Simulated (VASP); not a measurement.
# Zn in VASP: single point with PBE

Aim: the single point of Zn with PBE.

All numbers are computed with VASP 6.6.1; they aren't measurements. Logs are shortened: lines on timing, memory, paths and dates and some standing lists are left out, and cuts for length are marked.

**1. The cell of the first run**

The cell holds a sublattice, 1 atom: a = 3.773 Å, b = 3.773 Å, c = 3.773 Å, α = 90.00°, β = 90.00°, γ = 90.00°.

**2. Single point, PBE**

Input file INCAR:

```
PREC = Accurate ; ENCUT = 400
EDIFF = 1E-6 ; ISMEAR = 0
SIGMA = 0.1 ; LREAL = F
LASPH = T ; NELM = 120
ALGO = Normal ; ISIF = 2
LWAVE = F ; LCHARG = T
GGA = PE ; LELF = T
LVHAR = T ; NBANDS = 12
GGA_COMPAT = F
```

Input file KPOINTS:

```
regular mesh
0
Gamma
  10 10 10
```

Input file POSCAR:

```
Zn
1.0
    3.7728900000      0.0000000000      0.0000000000
    0.0000000000      3.7728900000      0.0000000000
    0.0000000000      0.0000000000      3.7728900000
Zn
1
Direct
    0.0000000000      0.0000000000      0.0000000000
```

Potentials or basis: VASP PAW PBE potentials, release 64 (Zn).

Run with:

```console
cat potpaw_PBE.64/Zn/POTCAR > POTCAR
mpirun -np 1 vasp_std > vasp.out
```

OUTCAR:

```text
PREC = Accurate
   ENCUT = 400
   EDIFF = 1E-6
   ISMEAR = 0
   LREAL = F
   LASPH = T
   NELM = 120
   ISIF = 2
   GGA = PE

 ion  position               nearest neighbor table
   1  0.000  0.000  0.000-

  LATTYP: Found a simple cubic cell.
 ALAT       =     3.7728900000

  Lattice vectors:

 A1 = (   3.7728900000,   0.0000000000,   0.0000000000)
 A2 = (   0.0000000000,   3.7728900000,   0.0000000000)
 A3 = (   0.0000000000,   0.0000000000,   3.7728900000)

Analysis of symmetry for initial positions (statically):
=====================================================================
 Subroutine PRICEL returns:
 Original cell was already a primitive cell.

 Routine SETGRP: Setting up the symmetry group for a
 simple cubic supercell.

 Subroutine GETGRP returns: Found 48 space group operations
 (whereof 48 operations were pure point group operations)
 out of a pool of 48 trial point group operations.

The static configuration has the point symmetry O_h .

Analysis of symmetry for dynamics (positions and initial velocities):
=====================================================================
 Subroutine PRICEL returns:
 Original cell was already a primitive cell.

 Routine SETGRP: Setting up the symmetry group for a
 simple cubic supercell.

 Subroutine GETGRP returns: Found 48 space group operations
 (whereof 48 operations were pure point group operations)
 out of a pool of 48 trial point group operations.

The dynamic configuration has the point symmetry O_h .

 Subroutine INISYM returns: Found 48 space group operations
 (whereof 48 operations are pure point group operations),
 and found     1 'primitive' translations

----------------------------------------------------------------------------------------

                                     Primitive cell

  volume of cell :      53.7060

  direct lattice vectors                    reciprocal lattice vectors
     3.772890000  0.000000000  0.000000000     0.265048809  0.000000000  0.000000000
     0.000000000  3.772890000  0.000000000     0.000000000  0.265048809  0.000000000
     0.000000000  0.000000000  3.772890000     0.000000000  0.000000000  0.265048809

  length of vectors
     3.772890000  3.772890000  3.772890000     0.265048809  0.265048809  0.265048809

  position of ions in fractional coordinates (direct lattice)
     0.000000000  0.000000000  0.000000000

  ion indices of the primitive-cell ions
   primitive index   ion index
                 1           1

----------------------------------------------------------------------------------------

 KPOINTS: regular mesh

Automatic generation of k-mesh.
 Grid dimensions read from file:
 generate k-points for:   10   10   10

 Generating k-lattice:

  Cartesian coordinates                     Fractional coordinates (reciprocal lattice)
     0.026504881  0.000000000  0.000000000     0.100000000  0.000000000  0.000000000
     0.000000000  0.026504881  0.000000000     0.000000000  0.100000000  0.000000000
     0.000000000  0.000000000  0.026504881     0.000000000  0.000000000  0.100000000

  Length of vectors
     0.026504881  0.026504881  0.026504881

  Shift w.r.t. Gamma in fractional coordinates (k-lattice)
     0.000000000  0.000000000  0.000000000

 Subroutine IBZKPT returns following result:
 ===========================================

 Found     56 irreducible k-points:

 Following reciprocal coordinates:
            Coordinates               Weight
  0.000000  0.000000  0.000000      1.000000
  0.100000  0.000000  0.000000      6.000000
  0.200000  0.000000  0.000000      6.000000
  0.300000  0.000000  0.000000      6.000000
  0.400000  0.000000  0.000000      6.000000
  0.500000  0.000000  0.000000      3.000000
[... 16 lines left out ...]
  0.200000  0.100000  0.100000     24.000000
  0.300000  0.100000  0.100000     24.000000
 [... further k-points ...]
   k-points           NKPTS =     56   k-points in BZ     NKDIM =     56   number of bands    NBANDS=     12
   number of dos      NEDOS =    301   number of ions     NIONS =      1
   total plane-waves  NPLWV =  21952
   dimension x,y,z NGX =    28 NGY =   28 NGZ =   28
   dimension x,y,z NGXF=    56 NGYF=   56 NGZF=   56
   ions per type =               1
   NGX,Y,Z   is equivalent  to a cutoff of  12.34, 12.34, 12.34 a.u.
   NGXF,Y,Z  is equivalent  to a cutoff of  24.68, 24.68, 24.68 a.u.
 SYSTEM =  unknown system
   PREC   = accura    normal or accurate (medium, high low for compatibility)
   ISTART =      0    job   : 0-new  1-cont  2-samecut
   ICHARG =      2    charge: 1-file 2-atom 10-const
   ISPIN  =      1    spin polarized calculation?
   LNONCOLLINEAR =      F non collinear calculations
   LSORBIT =      F    spin-orbit coupling
   LASPH  =      T    aspherical Exc in radial PAW
   ENCUT  =  400.0 eV  29.40 Ry    5.42 a.u.   6.15  6.15  6.15*2*pi/ulx,y,z
   NELM   =    120;   NELMIN=  2; NELMDL= -5     # of ELM steps
   EDIFF  = 0.1E-05   stopping-criterion for ELM
   LREAL  =      F    real-space projection
   EDIFFG = 0.1E-04   stopping-criterion for IOM
   NSW    =      0    number of steps for IOM
   IBRION =     -1    ionic relax: 0-MD 1-quasi-New 2-CG
   NFREE  =      0    steps in history (QN), initial steepest desc. (CG)
   ISIF   =      2    stress and relaxation
   ISYM   =      2    0-nonsym 1-usesym 2-fastsym
   POTIM  = 0.5000    time-step for ionic-motion
   TEBEG  =    0.0;   TEEND  =   0.0 temperature during run
   PSTRESS=    0.0 pullay stress
   NELECT =      12.0000    total number of electrons
   NUPDOWN=      -1.0000    fix difference up-down
   EMIN   =  10.00;   EMAX   =-10.00  energy-range for DOS
   EFERMI =   0.00;   METHOD = LEGACY
   ISMEAR =     0;   SIGMA  =   0.10  broadening in eV -4-tet -1-fermi 0-gaus
   EFERMI_NEDOS =   21; number of points for ismear=-14 and -15
   IALGO  =     38    algorithm
   IMIX   =      4    mixing-type and parameters
     AMIX     =   0.40;   BMIX     =  1.00
     AMIX_MAG =   1.60;   BMIX_MAG =  1.00
  volume/ion in A,a.u.               =      53.71       362.43
  Fermi-wavevector in a.u.,A,eV,Ry     =   0.993408  1.877269 13.427045  0.986860
  Thomas-Fermi vector in A             =   2.125288
   LORBIT       =      0    0 simple, 1 ext, 2 COOP (PROOUT), +10 PAW based schemes
   GGA     = PE    functional components
   LHFCALC =     F    Hartree Fock is set to
   AEXX    =    0.0000 exact exchange contribution
   IVDW    =     0    specifies the selected vdW correction
   LEPSILON=     F    determine dielectric tensor
   LRPA    =     F    only Hartree local field effects (RPA)
 non-spin polarized calculation
 Gauss-broadening in eV      SIGMA  =   0.10
  energy-cutoff  :      400.00
  volume of cell :       53.71
 maximum number of plane-waves:       996
 NGX is ok and might be reduce to    28
   NGX = 13   NGY = 13   NGZ = 13

 number of electron      12.0000023 magnetization

 Free energy of the ion-electron system (eV)
  ---------------------------------------------------
  ext. energy  EPLUGINS =         0.00000000
  ---------------------------------------------------
  free energy    TOTEN  =        -0.14674263 eV

  energy without entropy =       -0.14656820  energy(sigma->0) =       -0.14665541

 E-fermi :  -1.6191     XC(G=0):  -5.9645

 val. band max:       -1.6279487519   @ k =   0.5000   0.5000   0.5000
 cond. band min:      -1.5377757853   @ k =   0.5000   0.0000   0.0000
 fundamental gap:      0.0901729665
 Fermi energy:        -1.6190942369

 k-point     1 :       0.0000    0.0000    0.0000
  band No.  band energies     occupation
      1      -8.2511      2.00000
      2      -8.2511      2.00000
      3      -8.1366      2.00000
      4      -8.1366      2.00000
      5      -8.1366      2.00000
      6      -6.0156      2.00000
      7       4.1751      0.00000
      8       4.1751      0.00000
      9       4.1751      0.00000
     10       6.1121      0.00000
     11       6.9728      0.00000
     12       6.9728      0.00000

 k-point     2 :       0.1000    0.0000    0.0000
  band No.  band energies     occupation
      1      -8.2505      2.00000
      2      -8.2431      2.00000
      3      -8.1399      2.00000
      4      -8.1399      2.00000
      5      -8.1366      2.00000
      6      -5.9245      2.00000
      7       3.0831      0.00000
      8       4.2594      0.00000
      9       4.2594      0.00000
     10       6.4129      0.00000
     11       7.0657      0.00000
     12       8.0439      0.00000

 k-point     3 :       0.2000    0.0000    0.0000
  band No.  band energies     occupation
      1      -8.2485      2.00000
      2      -8.2227      2.00000
      3      -8.1480      2.00000
      4      -8.1480      2.00000
      5      -8.1359      2.00000
      6      -5.6559      2.00000
      7       1.4786      0.00000
      8       4.4990      0.00000
      9       4.4990      0.00000
     10       6.7457      0.00000
     11       7.3417      0.00000
     12      10.0610      0.00000

 k-point     4 :       0.3000    0.0000    0.0000
  band No.  band energies     occupation
      1      -8.2460      2.00000
      2      -8.1990      2.00000
      3      -8.1578      2.00000
      4      -8.1578      2.00000
      5      -8.1350      2.00000
      6      -5.2352      2.00000
      7       0.0344      0.00000
      8       4.8466      0.00000
      9       4.8466      0.00000
     10       7.2341      0.00000
     11       7.7882      0.00000
     12      10.8569      0.00000

 k-point     5 :       0.4000    0.0000    0.0000
  band No.  band energies     occupation
      1      -8.2439      2.00000
      2      -8.1808      2.00000
      3      -8.1658      2.00000
      4      -8.1658      2.00000
      5      -8.1343      2.00000
      6      -4.7558      2.00000
      7      -1.0729      0.00000
      8       5.1930      0.00000
      9       5.1930      0.00000
     10       7.9043      0.00000
     11       8.3489      0.00000
     12       9.8588      0.00000
[... 228 lines left out ...]
      1      -8.2212      2.00000
      2      -8.2077      2.00000
      3      -8.1646      2.00000
      4      -8.1646      2.00000
      5      -8.1002      2.00000
      6      -3.0582      2.00000
      7      -0.0648      0.00000
      8      -0.0648      0.00000
      9       3.2283      0.00000
     10       6.4147      0.00000
     11      10.6537      0.00000
     12      11.4248      0.00000

 k-point    22 :       0.1000    0.1000    0.1000
  band No.  band energies     occupation
      1      -8.2375      2.00000
      2      -8.2375      2.00000
      3      -8.1433      2.00000
      4      -8.1426      2.00000
      5      -8.1426      2.00000
      6      -5.7427      2.00000
      7       3.1684      0.00000
      8       3.3111      0.00000
      9       3.3111      0.00000
     10       7.6149      0.00000
     11       8.3799      0.00000
     12       8.3799      0.00000

 k-point    23 :       0.2000    0.1000    0.1000
  band No.  band energies     occupation
      1      -8.2356      2.00000
      2      -8.2161      2.00000
      3      -8.1518      2.00000
      4      -8.1510      2.00000
      5      -8.1420      2.00000
      6      -5.4753      2.00000
      7       1.6602      0.00000
      8       3.4799      0.00000
      9       3.5615      0.00000
     10       7.9942      0.00000
     11       8.6236      0.00000
     12      10.0493      0.00000

 k-point    24 :       0.3000    0.1000    0.1000
  band No.  band energies     occupation
      1      -8.2333      2.00000
      2      -8.1912      2.00000
      3      -8.1625      2.00000
      4      -8.1613      2.00000
      5      -8.1411      2.00000
      6      -5.0567      2.00000
      7       0.2195      0.00000
      8       3.8736      0.00000
      9       3.9325      0.00000
     10       8.1720      0.00000
     11       8.9367      0.00000
     12       9.7612      0.00000

 [... further k-points ...]

------------------------ aborting loop because EDIFF is reached ----------------------------------------

  FORCE on cell =-STRESS in cart. coord.  units (eV):
  Direction    XX          YY          ZZ          XY          YZ          ZX
  --------------------------------------------------------------------------------------
  -------------------------------------------------------------------------------------
  Total       -0.2906504     -0.2906504     -0.2906504      0.0000000      0.0000000      0.0000000
  in kB       -8.6707984     -8.6707984     -8.6707984      0.0000000      0.0000000      0.0000000
  external PRESSURE =      -8.6707984 kB  Pullay stress =       0.0000000 kB

 VOLUME and BASIS-vectors are now :
 -----------------------------------------------------------------------------
  energy-cutoff  :      400.00
  volume of cell :       53.71
      direct lattice vectors                 reciprocal lattice vectors
     3.772890000  0.000000000  0.000000000     0.265048809  0.000000000  0.000000000
     0.000000000  3.772890000  0.000000000     0.000000000  0.265048809  0.000000000
     0.000000000  0.000000000  3.772890000     0.000000000  0.000000000  0.265048809

 POSITION                                       TOTAL-FORCE (eV/Angst)
 -----------------------------------------------------------------------------------
      0.00000      0.00000      0.00000         0.000000      0.000000      0.000000
 -----------------------------------------------------------------------------------
    total drift:                               -0.000000     -0.000000     -0.000000

  FREE ENERGIE OF THE ION-ELECTRON SYSTEM (eV)
  ---------------------------------------------------
  free  energy   TOTEN  =        -0.1467426270 eV

  energy  without entropy=       -0.1465681969  energy(sigma->0) =       -0.14665541
```

It took 7.7 s on 1 thread of Intel Xeon 6975P-C (Granite Rapids), shared host; peak memory 0.16 GiB.

What came out:

| Quantity | Value |
| --- | --- |
| Free energy | -0.1467 eV |
| Pressure | -0.9 GPa |

Levels at points of the mesh, in eV from the Fermi level:
```
           k point  band 3  band 4  band 5  band 6  band 7  band 8  band 9  band 10
(0.00, 0.00, 0.00)   -6.52   -6.52   -6.52   -4.40    5.79    5.79    5.79     7.73
(0.50, 0.00, 0.00)   -6.55   -6.55   -6.51   -2.88    0.08    6.97    6.97    10.21
(0.50, 0.50, 0.00)   -6.55   -6.55   -6.48   -1.44    1.55    1.55    4.85     8.03
(0.50, 0.50, 0.50)   -6.59   -6.48   -6.48   -0.01    2.89    2.89    2.89     6.81
```
